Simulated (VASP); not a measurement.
# HgTe (P3_121) in VASP: further runs, part 2 of 2

VASP 6.6.1.

## Step 3: Single point, r2SCAN (biaxial strain in the a-b plane: -2.0 %, then relaxed in part)

Input file POSCAR:

```
HgTe
1.0
    4.5815293538      0.0000000000      0.0000000000
   -2.2907646769      3.9677208085      0.0000000000
    0.0000000000      0.0000000000     10.5035037343
Hg Te
3 3
Direct
    0.3213400014      0.3213400014      0.0000000000
    0.0000000000      0.6786599986      0.6666666667
    0.6786599986      0.0000000000      0.3333333333
    0.4803384156      0.4803384156      0.5000000000
    0.0000000000      0.5196615844      0.1666666667
    0.5196615844      0.0000000000      0.8333333333
```

Input file INCAR.step1:

```
SYSTEM = HgTe
PREC     = Accurate       ! precision mode
ENCUT    = 520            ! plane-wave cutoff, eV
ISMEAR   = 0              ! smearing method
SIGMA    = 0.02           ! smearing width, eV
LREAL    = .FALSE.        ! projectors in reciprocal space
LASPH    = .TRUE.         ! aspherical terms in the spheres
NELM     = 60             ! most SCF steps
NBANDS   = 36             ! bands
GGA      = PE             ! functional
ALGO     = Normal         ! electronic algorithm
EDIFF    = 1E-4           ! SCF threshold, eV
LWAVE    = .TRUE.         ! write WAVECAR
LCHARG   = .FALSE.        ! write CHGCAR
```

Input file INCAR.step2:

```
SYSTEM = HgTe
PREC     = Accurate       ! precision mode
ENCUT    = 520            ! plane-wave cutoff, eV
EDIFF    = 1E-6           ! SCF threshold, eV
ISMEAR   = 0              ! smearing method
SIGMA    = 0.02           ! smearing width, eV
LREAL    = .FALSE.        ! projectors in reciprocal space
LASPH    = .TRUE.         ! aspherical terms in the spheres
NELM     = 60             ! most SCF steps
ALGO     = Normal         ! electronic algorithm
ISIF     = 2              ! what is computed and relaxed
LWAVE    = .FALSE.        ! write WAVECAR
LCHARG   = .FALSE.        ! write CHGCAR
METAGGA  = R2SCAN         ! meta-GGA
LMIXTAU  = .TRUE.       
NBANDS   = 36             ! bands
ISTART   = 1
```

Input file KPOINTS:

```
regular mesh
0
G
  6 6 4
  0 0 0
```

Potentials or basis: VASP PAW PBE potentials, release 64 (Hg, Te).

Run with:

```bash
$ cat potpaw_PBE.64/Hg/POTCAR potpaw_PBE.64/Te/POTCAR > POTCAR
$ cp INCAR.step1 INCAR
$ mpirun -np 1 vasp_std > vasp.out
$ cp INCAR.step2 INCAR
$ mpirun -np 1 vasp_std > vasp.out
```

Wall time 10 min (1 thread of AMD EPYC 7R43 (Zen 3), shared host); peak memory 0.39 GiB.

It converged, with:

| Quantity | Value |
| --- | --- |
| Free energy | -225.2558 eV |
| Pressure | 0.5 GPa |
| Largest force | 0.033 eV/Å |
| Band gap on the k mesh | 0.79 eV, indirect (least direct gap 0.97 eV) |

Forces on the atoms (eV/Å):
```
Hg   0.004  0.007  0.000
Hg   0.004 -0.007  0.000
Hg  -0.008  0.000  0.000
Te  -0.016 -0.028  0.000
Te  -0.016  0.028  0.000
Te   0.033  0.000  0.000
```

Stress tensor (GPa, compression positive):
```
0.70 0.00 0.00
0.00 0.70 0.00
0.00 0.00 0.15
```

Levels at points of the mesh, in eV from the valence-band top:
| k point | band 25 | band 26 | band 27 | band 28 | band 29 | band 30 |
| --- | --- | --- | --- | --- | --- | --- |
| (0.00, 0.00, 0.00) | -0.29 | -0.17 | -0.17 | 0.79 | 2.57 | 2.57 |
| (0.50, 0.00, 0.00) | -1.45 | -1.09 | -0.94 | 0.82 | 1.81 | 1.96 |
| (0.00, 0.00, 0.50) | -0.27 | -0.27 | 0.00 | 1.72 | 1.72 | 2.58 |
| (0.50, 0.00, 0.50) | -1.97 | -1.10 | -0.88 | 1.16 | 1.69 | 2.72 |

Caveat: the cell differs from its parent crystal (biaxial strain in the a-b plane: -2.0 %, then relaxed in part); the PAW data sets were made with another functional, which shifts forces and pressure a little; spin-orbit coupling is left out, which moves the levels of the heavy elements.

## Step 4: Single point, r2SCAN (biaxial strain in the a-b plane: -2.0 %)

Input file POSCAR:

```
HgTe
1.0
    4.5815293538      0.0000000000      0.0000000000
   -2.2907646769      3.9677208085      0.0000000000
    0.0000000000      0.0000000000     10.5107018849
Hg Te
3 3
Direct
    0.3149184155      0.3149184155      0.0000000000
    0.0000000000      0.6850815845      0.6666666667
    0.6850815845      0.0000000000      0.3333333333
    0.4848050211      0.4848050211      0.5000000000
    0.0000000000      0.5151949789      0.1666666667
    0.5151949789      0.0000000000      0.8333333333
```

Input file INCAR.step1:

```
PREC = Accurate
ENCUT = 520
ISMEAR = 0
SIGMA = 0.02
LREAL = F
LASPH = T
NELM = 100
NBANDS = 36
GGA = PE
ALGO = Normal
EDIFF = 1E-4
LWAVE = T
LCHARG = F
```

Input file INCAR.step2:

```
PREC = Accurate
ENCUT = 520
EDIFF = 1E-6
ISMEAR = 0
SIGMA = 0.02
LREAL = F
LASPH = T
NELM = 100
ALGO = Normal
ISIF = 2
LWAVE = F
LCHARG = F
METAGGA = R2SCAN
LMIXTAU = T
NBANDS = 36
ISTART = 1
```

Input file KPOINTS:

```
regular mesh
0
Gamma
  6 6 4
```

Run with:

```bash
$ cat potpaw_PBE.64/Hg/POTCAR potpaw_PBE.64/Te/POTCAR > POTCAR
$ cp INCAR.step1 INCAR
$ mpirun -np 1 vasp_std > vasp.out
$ cp INCAR.step2 INCAR
$ mpirun -np 1 vasp_std > vasp.out
```

Wall time 9.9 min (1 thread of AMD EPYC 7R43 (Zen 3), shared host); peak memory 0.39 GiB.

Results (log left out):

```
Free energy            : -225.2504 eV
Pressure               : 0.9 GPa
Largest force          : 0.122 eV/Å
Band gap on the k mesh : 0.85 eV, indirect (least direct gap 1.03 eV)
```

Forces in eV/Å, atoms in the order of the input:
```
Hg   0.008  0.014  0.000
Hg   0.008 -0.014  0.000
Hg  -0.016  0.000  0.000
Te  -0.061 -0.106  0.000
Te  -0.061  0.106  0.000
Te   0.122  0.000  0.000
```

Stress tensor (GPa, compression positive):
```
1.04 0.00 0.00
0.00 1.04 0.00
0.00 0.00 0.54
```

Levels at points of the mesh, in eV from the valence-band top:
| k point | band 24 | band 25 | band 26 | band 27 | band 28 | band 29 | band 30 | band 31 |
| --- | --- | --- | --- | --- | --- | --- | --- | --- |
| (0.00, 0.00, 0.00) | -1.24 | -0.29 | -0.16 | -0.16 | 0.87 | 2.62 | 2.62 | 3.54 |
| (0.50, 0.00, 0.00) | -2.08 | -1.44 | -1.08 | -0.93 | 0.85 | 1.87 | 2.00 | 2.91 |
| (0.00, 0.00, 0.50) | -1.27 | -0.26 | -0.26 | 0.00 | 1.79 | 1.79 | 2.58 | 3.14 |
| (0.50, 0.00, 0.50) | -2.09 | -1.97 | -1.08 | -0.86 | 1.22 | 1.76 | 2.70 | 2.93 |

Caveat: the cell differs from its parent crystal (biaxial strain in the a-b plane: -2.0 %); the PAW data sets were made with another functional, which shifts forces and pressure a little; spin-orbit coupling is left out, which moves the levels of the heavy elements.

## Step 5: Single point, r2SCAN (biaxial strain in the a-b plane: -1.0 %, then relaxed in part)

Edit POSCAR of step 4 so:

```diff
@@ -2,5 +2,5 @@
 1.0
-    4.5815293538      0.0000000000      0.0000000000
-   -2.2907646769      3.9677208085      0.0000000000
-    0.0000000000      0.0000000000     10.5107018849
+    4.6282796533      0.0000000000      0.0000000000
+   -2.3141398266      4.0082077556      0.0000000000
+    0.0000000000      0.0000000000     10.4449749975
 Hg Te
```

Input file INCAR.step1:

```
SYSTEM = HgTe
ALGO = Normal
EDIFF = 1E-4
ENCUT = 520
GGA = PE
ISMEAR = 0
LASPH = .True.
LCHARG = .False.
LREAL = .False.
LWAVE = .True.
NBANDS = 36
NELM = 60
PREC = Accurate
SIGMA = 0.02
```

Input file INCAR.step2:

```
SYSTEM = HgTe
ALGO = Normal
EDIFF = 1E-7
ENCUT = 520
ISIF = 2
ISMEAR = 0
ISTART = 1
LASPH = .True.
LCHARG = .False.
LMIXTAU = .True.
LREAL = .False.
LWAVE = .False.
METAGGA = R2SCAN
NBANDS = 36
NELM = 60
PREC = Accurate
SIGMA = 0.02
```

Input file KPOINTS:

```
k-points
0
Gamma
  6 6 4
  0 0 0
```

Run with:

```bash
$ cat potpaw_PBE.64/Hg/POTCAR potpaw_PBE.64/Te/POTCAR > POTCAR
$ cp INCAR.step1 INCAR
$ mpirun -np 1 vasp_std > vasp.out
$ cp INCAR.step2 INCAR
$ mpirun -np 1 vasp_std > vasp.out
```

Run time: 14 min. Hardware: 1 thread of AMD EPYC 7R43 (Zen 3), shared host; peak memory 0.39 GiB.

It converged, with:

```yaml
Free_energy: -225.2659 eV
Pressure: 0.3 GPa
Largest_force: 0.038 eV/Å
Band_gap_on_the_k_mesh: 0.86 eV, indirect (least direct gap 1.04 eV)
```

Forces in eV/Å, atoms in the order of the input:
```
Hg   0.004  0.006  0.000
Hg   0.004 -0.006  0.000
Hg  -0.007  0.000  0.000
Te  -0.019 -0.033  0.000
Te  -0.019  0.033  0.000
Te   0.038  0.000  0.000
```

Stress tensor (GPa, compression positive):
```
0.40 0.00 0.00
0.00 0.40 0.00
0.00 0.00 0.16
```

Levels at points of the mesh, in eV from the valence-band top:
```
           k point  band 24  band 25  band 26  band 27  band 28  band 29  band 30  band 31
(0.00, 0.00, 0.00)    -1.25    -0.23    -0.17    -0.17     0.87     2.56     2.56     3.49
(0.50, 0.00, 0.00)    -2.06    -1.38    -1.06    -0.90     0.93     1.88     2.02     2.93
(0.00, 0.00, 0.50)    -1.28    -0.27    -0.27     0.00     1.76     1.76     2.55     3.01
(0.50, 0.00, 0.50)    -2.06    -1.95    -1.06    -0.80     1.25     1.79     2.72     2.93
```

Caveat: the cell differs from its parent crystal (biaxial strain in the a-b plane: -1.0 %, then relaxed in part); the PAW data sets were made with another functional, which shifts forces and pressure a little; spin-orbit coupling is left out, which moves the levels of the heavy elements.

## Step 6: Relaxation of shape and atoms at fixed volume, r2SCAN (volume scaled by 1.03)

Input file POSCAR:

```
HgTe
1.0
    4.7213206982      0.0000000000      0.0000000000
   -2.3606603491      4.0887836641      0.0000000000
    0.0000000000      0.0000000000     10.4889067578
Hg Te
3 3
Direct
    0.3089662297      0.3089662297      0.0000000000
    0.0000000000      0.6910337703      0.6666666667
    0.6910337703      0.0000000000      0.3333333333
    0.4889075372      0.4889075372      0.5000000000
    0.0000000000      0.5110924628      0.1666666667
    0.5110924628      0.0000000000      0.8333333333
```

Input file INCAR.step1:

```
PREC = Accurate
ENCUT = 600
ISMEAR = 0
SIGMA = 0.02
LREAL = F
LASPH = T
NELM = 60
GGA = PE
ALGO = Normal
EDIFF = 1E-4
LWAVE = T
LCHARG = F
```

Input file INCAR.step2:

```
PREC = Accurate
ENCUT = 600
EDIFF = 1E-7
ISMEAR = 0
SIGMA = 0.02
LREAL = F
LASPH = T
NELM = 60
ALGO = Normal
ISIF = 4
LWAVE = F
LCHARG = F
METAGGA = R2SCAN
LMIXTAU = T
IBRION = 2
NSW = 50
EDIFFG = -0.01
ISTART = 1
```

Input file KPOINTS:

```
regular mesh
0
Gamma
  6 6 4
```

Potentials or basis: VASP PAW PBE potentials, release 64 (Hg, Te).

Run with:

```bash
$ cat potpaw_PBE.64/Hg/POTCAR potpaw_PBE.64/Te/POTCAR > POTCAR
$ cp INCAR.step1 INCAR
$ mpirun -np 1 vasp_std > vasp.out
$ cp INCAR.step2 INCAR
$ mpirun -np 1 vasp_std > vasp.out
```

Wall time 50 min (1 thread of Intel Xeon 6975P-C (Granite Rapids), shared host); peak memory 0.52 GiB.

The run converged. Its results:

- Free energy: -225.2651 eV
- Energy gained by relaxing: 1.8 meV/atom
- Ionic steps: 11
- Pressure after relaxing: -0.3 GPa
- Band gap on the k mesh: 1.04 eV, indirect (least direct gap 1.18 eV)

The path:
| step | energy change (eV) | largest force (eV/Å) | pressure (GPa) | volume (Å³) |
| --- | --- | --- | --- | --- |
| 1 | 0.0000 | 0.1556 | -1.05 | 202.48 |
| 2 | -0.0036 | 0.1152 | -0.92 | 202.48 |
| 3 | -0.0072 | 0.0473 | -0.71 | 202.48 |
| 4 | -0.0058 | 0.0977 | -0.26 | 202.48 |
| 5 | -0.0081 | 0.0379 | -0.55 | 202.48 |
| 6 | -0.0084 | 0.0356 | -0.54 | 202.48 |
| 7 | -0.0092 | 0.0288 | -0.50 | 202.48 |
| 8 | -0.0102 | 0.0148 | -0.43 | 202.48 |
| 9 | -0.0099 | 0.0174 | -0.28 | 202.48 |
| 10 | -0.0105 | 0.0097 | -0.37 | 202.48 |
| 11 | -0.0110 | 0.0013 | -0.35 | 202.48 |

Final structure:
```cif
data_structure
_symmetry_space_group_name_H-M 'P 1'
_symmetry_Int_Tables_number 1
_cell_length_a 4.7353
_cell_length_b 4.7353
_cell_length_c 10.4271
_cell_angle_alpha 90.000
_cell_angle_beta 90.000
_cell_angle_gamma 120.000
_cell_volume 202.48
loop_
_atom_site_label
_atom_site_type_symbol
_atom_site_fract_x
_atom_site_fract_y
_atom_site_fract_z
_atom_site_occupancy
Hg1 Hg 0.29770 0.29770 0.00000 1
Hg2 Hg 0.00000 0.70230 0.66667 1
Hg3 Hg 0.70230 0.00000 0.33333 1
Te1 Te 0.49625 0.49625 0.50000 1
Te2 Te 0.00000 0.50375 0.16667 1
Te3 Te 0.50375 0.00000 0.83333 1
```

Levels at points of the mesh, in eV from the valence-band top:
```tsv
k point	band 25	band 26	band 27	band 28	band 29	band 30
(0.00, 0.00, 0.00)	-0.16	-0.16	-0.14	1.04	2.57	2.57
(0.50, 0.00, 0.00)	-1.20	-0.97	-0.80	1.17	2.06	2.15
(0.00, 0.00, 0.50)	-0.25	-0.25	0.00	1.87	1.87	2.56
(0.50, 0.00, 0.50)	-1.86	-0.93	-0.65	1.44	1.99	2.74
```

Caveat: the cell differs from its parent crystal (volume scaled by 1.03); the PAW data sets were made with another functional, which shifts forces and pressure a little; spin-orbit coupling is left out, which moves the levels of the heavy elements.

## Step 7: The runs side by side

| task | cell | cutoff (eV) | gap on the mesh (eV) | pressure (GPa) | relaxed volume (Å³/atom) | largest force (eV/Å) |
| --- | --- | --- | --- | --- | --- | --- |
| relaxation of shape and atoms at fixed volume | relaxed from a = 4.628, b = 4.628, c = 10.281 Å, angles 90.0, 90.0, 120.0°, 6 atoms | 600 | 0.72 | 0.5 | 31.78 | 0.01 |
| single point | a = 4.582, b = 4.582, c = 10.504 Å, angles 90.0, 90.0, 120.0°, 6 atoms | 520 | 0.79 | 0.5 | - | 0.03 |
| single point | a = 4.582, b = 4.582, c = 10.511 Å, angles 90.0, 90.0, 120.0°, 6 atoms | 520 | 0.85 | 0.9 | - | 0.12 |
| single point | a = 4.628, b = 4.628, c = 10.445 Å, angles 90.0, 90.0, 120.0°, 6 atoms | 520 | 0.86 | 0.3 | - | 0.04 |
| relaxation of shape and atoms at fixed volume | relaxed from a = 4.721, b = 4.721, c = 10.489 Å, angles 90.0, 90.0, 120.0°, 6 atoms | 600 | 1.04 | -0.3 | 33.75 | - |

Alike in all rows: level r2SCAN; potentials or basis VASP PAW PBE potentials, release 64 (Hg, Te); no spin polarisation; k mesh 6 × 6 × 4; smearing gaussian 0.02 eV.

Caveats: the PAW data sets were made with another functional, which shifts forces and pressure a little; spin-orbit coupling is left out, which moves the levels of the heavy elements.

Total energies depend on the potentials used, so only differences within one code and one set of settings carry meaning.
